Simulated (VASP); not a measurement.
Write the native input for VASP 6.6.1 that does the following.

* Task: single point
* Functional: PBE
* Dispersion: D3(BJ)
* Potentials or basis: VASP PAW PBE potentials, release 64 (Al, C, H)
* Cutoff: 520 eV
* k mesh: 5 × 5 × 1
* Occupations: gaussian, width 0.1 eV
* Spin: no spin polarisation
* Dipole correction: yes
* Further INCAR settings: LREAL = Auto; ALGO = Normal; EDIFF = 1e-06; NBANDS = 44

The structure of Al16H3C lies in POSCAR:

```
Al16H3C
1.0
    5.6324246428      0.0000000000      0.0000000000
    0.0000000000      5.6324246428      0.0000000000
    0.0000000000      0.0000000000     25.3468904454
Al C H
16 1 3
Direct
    0.2500000000      0.2500000000      0.3353468552
    0.2500000000      0.7500000000      0.3353468552
    0.7500000000      0.2500000000      0.3353468552
    0.7500000000      0.7500000000      0.3353468552
    0.5000000000      0.5000000000      0.4139112391
    0.5000000000      0.0000000000      0.4139112391
    0.0000000000      0.5000000000      0.4139112391
    0.0000000000      0.0000000000      0.4139112391
    0.7479322857      0.7489499919      0.4964094674
    0.7479117387      0.2512597933      0.4964071814
    0.2500508020      0.7491416238      0.4964349844
    0.2500700335      0.2510669060      0.4964319998
    0.0008371911     -0.0000870839      0.5827921888
   -0.0024349058      0.5000221859      0.5735684842
    0.4997838016      0.0002531142      0.5735765382
    0.4982784367      0.5001786057      0.5790342609
    0.0070381261     -0.0007263175      0.6621033382
   -0.1748725916     -0.0071867024      0.6777520827
    0.1054426953     -0.1563763595      0.6764808066
    0.0945117679      0.1609780758      0.6766680284
```

One way to write it, as run:

INCAR

```
SYSTEM = Al16H3C
PREC = Accurate
ENCUT = 520
EDIFF = 1E-6
ISMEAR = 0
SIGMA = 0.1
LREAL = Auto
LASPH = .TRUE.
NELM = 100
ALGO = Normal
ISIF = 2
LWAVE = .FALSE.
LCHARG = .FALSE.
LDIPOL = .TRUE.
IDIPOL = 3
DIPOL = 0.5 0.5 0.499
GGA = PE
IVDW = 12
NBANDS = 44
```

KPOINTS

```
Automatic mesh
0
G
  5 5 1
  0 0 0
```

Potentials or basis: VASP PAW PBE potentials, release 64 (Al, C, H).

Run with:

```sh
$ cat potpaw_PBE.64/Al/POTCAR potpaw_PBE.64/C/POTCAR potpaw_PBE.64/H/POTCAR > POTCAR
$ mpirun -np 1 vasp_std > vasp.out
```

Results of the run:

| Property | Result |
| --- | --- |
| Largest force | 0.423 eV/Å |
| Band gap on the k mesh | zero (an odd number of electrons rules out a gap without spin polarisation) |
| Dispersion energy per atom | -0.209 eV |

Run time: 7.6 min on 1 thread of AMD EPYC 9R45 96-Core Processor (Zen 5) (shared host), peak memory 0.8 GiB.
